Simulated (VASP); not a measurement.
# TiO (P6_3/mmc) in VASP: further runs, part 2 of 2

VASP 6.6.1.

### 3 Single point, r2SCAN

Contents of POSCAR:

```
TiO
1.0
    2.8516080131      0.0000000000      0.0000000000
   -1.4258040066      2.4695649810      0.0000000000
    0.0000000000      0.0000000000      5.5675030000
Ti O
2 2
Direct
    0.3333333333      0.6666666667      0.2500000000
    0.6666666667      0.3333333333      0.7500000000
    0.0000000000      0.0000000000      0.0000000000
    0.0000000000      0.0000000000      0.5000000000
```

Contents of INCAR.step1:

```
SYSTEM = TiO
PREC = Accurate
ENCUT = 520
ISMEAR = 0
SIGMA = 0.1
LREAL = .False.
LASPH = .True.
NELM = 100
NBANDS = 26
GGA = PE
ALGO = Normal
EDIFF = 1E-4
LWAVE = .True.
LCHARG = .False.
```

Contents of INCAR.step2:

```
SYSTEM = TiO
PREC = Accurate
ENCUT = 520
EDIFF = 1E-6
ISMEAR = 0
SIGMA = 0.1
LREAL = .False.
LASPH = .True.
NELM = 100
ALGO = Normal
ISIF = 2
LWAVE = .False.
LCHARG = .False.
METAGGA = R2SCAN
LMIXTAU = .True.
NBANDS = 26
ISTART = 1
```

Contents of KPOINTS:

```
Automatic mesh
0
Gamma
  30 30 12
  0 0 0
```

Potentials or basis: VASP PAW PBE potentials, release 64 (Ti_sv, O).

Command:

```
cat potpaw_PBE.64/Ti_sv/POTCAR potpaw_PBE.64/O/POTCAR > POTCAR
cp INCAR.step1 INCAR
mpirun -np 1 vasp_std > vasp.out
cp INCAR.step2 INCAR
mpirun -np 1 vasp_std > vasp.out
```

OUTCAR:

```text
SYSTEM = TiO
   PREC = Accurate
   ENCUT = 520
   EDIFF = 1E-6
   ISMEAR = 0
   LREAL = .False.
   LASPH = .True.
   NELM = 100
   ISIF = 2
   METAGGA = R2SCAN
   ISTART = 1

 ion  position               nearest neighbor table
   1  0.333  0.667  0.250-   3 2.16   4 2.16   3 2.16   4 2.16   3 2.16   4 2.16
   2  0.667  0.333  0.750-   3 2.16   4 2.16   3 2.16   4 2.16   3 2.16   4 2.16
   3  0.000  0.000  0.000-   1 2.16   2 2.16   2 2.16   1 2.16   2 2.16   1 2.16
   4  0.000  0.000  0.500-   1 2.16   2 2.16   2 2.16   1 2.16   2 2.16   1 2.16

  LATTYP: Found a hexagonal cell.
 ALAT       =     2.8516080131
 C/A-ratio  =     1.9524082463

  Lattice vectors:

 A1 = (   2.8516080131,   0.0000000000,   0.0000000000)
 A2 = (  -1.4258040066,   2.4695649810,   0.0000000000)
 A3 = (   0.0000000000,   0.0000000000,   5.5675030000)

Analysis of symmetry for initial positions (statically):
=====================================================================
 Subroutine PRICEL returns:
 Original cell was already a primitive cell.

 Routine SETGRP: Setting up the symmetry group for a
 hexagonal supercell.

 Subroutine GETGRP returns: Found 24 space group operations
 (whereof 12 operations were pure point group operations)
 out of a pool of 24 trial point group operations.

The static configuration has the point symmetry D_3d.
 The point group associated with its full space group is D_6h.

Analysis of symmetry for dynamics (positions and initial velocities):
=====================================================================
 Subroutine PRICEL returns:
 Original cell was already a primitive cell.

 Routine SETGRP: Setting up the symmetry group for a
 hexagonal supercell.

 Subroutine GETGRP returns: Found 24 space group operations
 (whereof 12 operations were pure point group operations)
 out of a pool of 24 trial point group operations.

The dynamic configuration has the point symmetry D_3d.
 The point group associated with its full space group is D_6h.

 Subroutine INISYM returns: Found 24 space group operations
 (whereof 12 operations are pure point group operations),
 and found     1 'primitive' translations

----------------------------------------------------------------------------------------

                                     Primitive cell

  volume of cell :      39.2076

  direct lattice vectors                    reciprocal lattice vectors
     2.851608013  0.000000000  0.000000000     0.350679334  0.202464808  0.000000000
    -1.425804007  2.469564981  0.000000000     0.000000000  0.404929616  0.000000000
     0.000000000  0.000000000  5.567503000     0.000000000  0.000000000  0.179613733

  length of vectors
     2.851608013  2.851608013  5.567503000     0.404929616  0.404929616  0.179613733

  position of ions in fractional coordinates (direct lattice)
     0.333333333  0.666666667  0.250000000
     0.666666667  0.333333333  0.750000000
     0.000000000  0.000000000  0.000000000
     0.000000000  0.000000000  0.500000000

  ion indices of the primitive-cell ions
   primitive index   ion index
                 1           1
                 2           2
                 3           3
                 4           4

----------------------------------------------------------------------------------------

 KPOINTS: Automatic mesh

Automatic generation of k-mesh.
 Grid dimensions read from file:
 generate k-points for:   30   30   12

 Generating k-lattice:

  Cartesian coordinates                     Fractional coordinates (reciprocal lattice)
     0.011689311  0.006748827  0.000000000     0.033333333  0.000000000  0.000000000
     0.000000000  0.013497654  0.000000000     0.000000000  0.033333333  0.000000000
     0.000000000  0.000000000  0.014967811     0.000000000  0.000000000  0.083333333

  Length of vectors
     0.013497654  0.013497654  0.014967811

  Shift w.r.t. Gamma in fractional coordinates (k-lattice)
     0.000000000  0.000000000  0.000000000

 Subroutine IBZKPT returns following result:
 ===========================================

 Found    637 irreducible k-points:

 Following reciprocal coordinates:
            Coordinates               Weight
  0.000000  0.000000  0.000000      1.000000
  0.033333  0.000000  0.000000      6.000000
  0.066667  0.000000  0.000000      6.000000
  0.100000  0.000000  0.000000      6.000000
  0.133333  0.000000  0.000000      6.000000
  0.166667  0.000000  0.000000      6.000000
[... 16 lines left out ...]
  0.233333  0.033333  0.000000     12.000000
  0.266667  0.033333  0.000000     12.000000
 [... further k-points ...]
   k-points           NKPTS =    637   k-points in BZ     NKDIM =    637   number of bands    NBANDS=     26
   number of dos      NEDOS =    301   number of ions     NIONS =      4
   total plane-waves  NPLWV =  24192
   dimension x,y,z NGX =    24 NGY =   24 NGZ =   42
   dimension x,y,z NGXF=    48 NGYF=   48 NGZF=   84
   ions per type =               2   2
   NGX,Y,Z   is equivalent  to a cutoff of  13.99, 13.99, 12.54 a.u.
   NGXF,Y,Z  is equivalent  to a cutoff of  27.98, 27.98, 25.08 a.u.
 SYSTEM =  TiO
   PREC   = accura    normal or accurate (medium, high low for compatibility)
   ISTART =      1    job   : 0-new  1-cont  2-samecut
   ICHARG =      0    charge: 1-file 2-atom 10-const
   ISPIN  =      1    spin polarized calculation?
   LNONCOLLINEAR =      F non collinear calculations
   LSORBIT =      F    spin-orbit coupling
   LASPH  =      T    aspherical Exc in radial PAW
   ENCUT  =  520.0 eV  38.22 Ry    6.18 a.u.   5.30  5.30 10.35*2*pi/ulx,y,z
   NELM   =    100;   NELMIN=  2; NELMDL=  0     # of ELM steps
   EDIFF  = 0.1E-05   stopping-criterion for ELM
   LREAL  =      F    real-space projection
   EDIFFG = 0.1E-04   stopping-criterion for IOM
   NSW    =      0    number of steps for IOM
   IBRION =     -1    ionic relax: 0-MD 1-quasi-New 2-CG
   NFREE  =      0    steps in history (QN), initial steepest desc. (CG)
   ISIF   =      2    stress and relaxation
   ISYM   =      2    0-nonsym 1-usesym 2-fastsym
   POTIM  = 0.5000    time-step for ionic-motion
   TEBEG  =    0.0;   TEEND  =   0.0 temperature during run
   PSTRESS=    0.0 pullay stress
   NELECT =      36.0000    total number of electrons
   NUPDOWN=      -1.0000    fix difference up-down
   EMIN   =  10.00;   EMAX   =-10.00  energy-range for DOS
   EFERMI =   0.00;   METHOD = LEGACY
   ISMEAR =     0;   SIGMA  =   0.10  broadening in eV -4-tet -1-fermi 0-gaus
   EFERMI_NEDOS =   21; number of points for ismear=-14 and -15
   IALGO  =     38    algorithm
   IMIX   =      4    mixing-type and parameters
     AMIX     =   0.40;   BMIX     =  1.00
     AMIX_MAG =   1.60;   BMIX_MAG =  1.00
  volume/ion in A,a.u.               =       9.80        66.15
  Fermi-wavevector in a.u.,A,eV,Ry     =   1.591178  3.006890 34.447873  2.531847
  Thomas-Fermi vector in A             =   2.689758
   LORBIT       =      0    0 simple, 1 ext, 2 COOP (PROOUT), +10 PAW based schemes
   METAGGA = R2SCAN    functional components
   LHFCALC =     F    Hartree Fock is set to
   AEXX    =    0.0000 exact exchange contribution
   IVDW    =     0    specifies the selected vdW correction
   LEPSILON=     F    determine dielectric tensor
   LRPA    =     F    only Hartree local field effects (RPA)
 non-spin polarized calculation
 Gauss-broadening in eV      SIGMA  =   0.10
  energy-cutoff  :      520.00
  volume of cell :       39.21
 maximum number of plane-waves:      1076
 NGX is ok and might be reduce to    24

 number of electron      35.9999991 magnetization

 Free energy of the ion-electron system (eV)
  ---------------------------------------------------
  ext. energy  EPLUGINS =         0.00000000
  ---------------------------------------------------
  free energy    TOTEN  =       -48.64252067 eV

  energy without entropy =      -48.64096922  energy(sigma->0) =      -48.64174495

 E-fermi :  11.3388     XC(G=0): -13.5920

 val. band max:       11.3251766541   @ k =   0.0000   0.0000   0.0000
 cond. band min:      11.3484858924   @ k =   0.0667   0.0000   0.0000
 fundamental gap:      0.0233092383
 Fermi energy:        11.3387631837

 k-point     1 :       0.0000    0.0000    0.0000
  band No.  band energies     occupation
      1     -48.8468      2.00000
      2     -48.8042      2.00000
      3     -24.5284      2.00000
      4     -24.0492      2.00000
      5     -23.6830      2.00000
      6     -23.6830      2.00000
[... 18 lines left out ...]
     25      13.2561      0.00000
     26      14.5833      0.00000
[... 644 lines left out ...]
      4     -24.1676      2.00000
      5     -24.0848      2.00000
      6     -24.0252      2.00000
[... 18 lines left out ...]
     25      14.1173      0.00000
     26      14.8205      0.00000

 [... further k-points ...]
[... 5 lines left out ...]
  --------------------------------------------------------------------------------------
  -------------------------------------------------------------------------------------
  Total       -1.0210520     -1.0210520     -0.6212745      0.0000000      0.0000000     -0.0000000
  in kB      -41.7241695    -41.7241695    -25.3876993      0.0000000      0.0000000     -0.0000000
  external PRESSURE =     -36.2786794 kB  Pullay stress =       0.0000000 kB

 VOLUME and BASIS-vectors are now :
 -----------------------------------------------------------------------------
  energy-cutoff  :      520.00
  volume of cell :       39.21
      direct lattice vectors                 reciprocal lattice vectors
     2.851608013  0.000000000  0.000000000     0.350679334  0.202464808  0.000000000
    -1.425804007  2.469564981  0.000000000     0.000000000  0.404929616  0.000000000
     0.000000000  0.000000000  5.567503000     0.000000000  0.000000000  0.179613733

 POSITION                                       TOTAL-FORCE (eV/Angst)
 -----------------------------------------------------------------------------------
     -0.00000      1.64638      1.39188         0.000000     -0.000000      0.000000
      1.42580      0.82319      4.17563        -0.000000      0.000000      0.000000
      0.00000      0.00000      0.00000        -0.000000     -0.000000      0.000000
      0.00000      0.00000      2.78375        -0.000000     -0.000000      0.000000
 -----------------------------------------------------------------------------------
    total drift:                               -0.000000      0.000000     -0.000000

  FREE ENERGIE OF THE ION-ELECTRON SYSTEM (eV)
  ---------------------------------------------------
  free  energy   TOTEN  =       -48.6425206746 eV

  energy  without entropy=      -48.6409692166  energy(sigma->0) =      -48.64174495
```

Wall time 22 min (1 thread of AMD EPYC 9R45 (Zen 5), shared host); peak memory 0.57 GiB.

Results:

```yaml
Free_energy: -48.6425 eV
Pressure: -3.6 GPa
Band_gap_on_the_k_mesh: zero (bands 18 and 19 overlap by 0.03 eV)
```

Caveat: the cell stands under tension; the PAW data sets were made with another functional, which shifts forces and pressure a little; semilocal functionals often make such compounds metallic where correlation or magnetic order opens a gap, which also shifts bond lengths.

The gap in the log of VASP goes by the Fermi energy; the results here count the filled bands.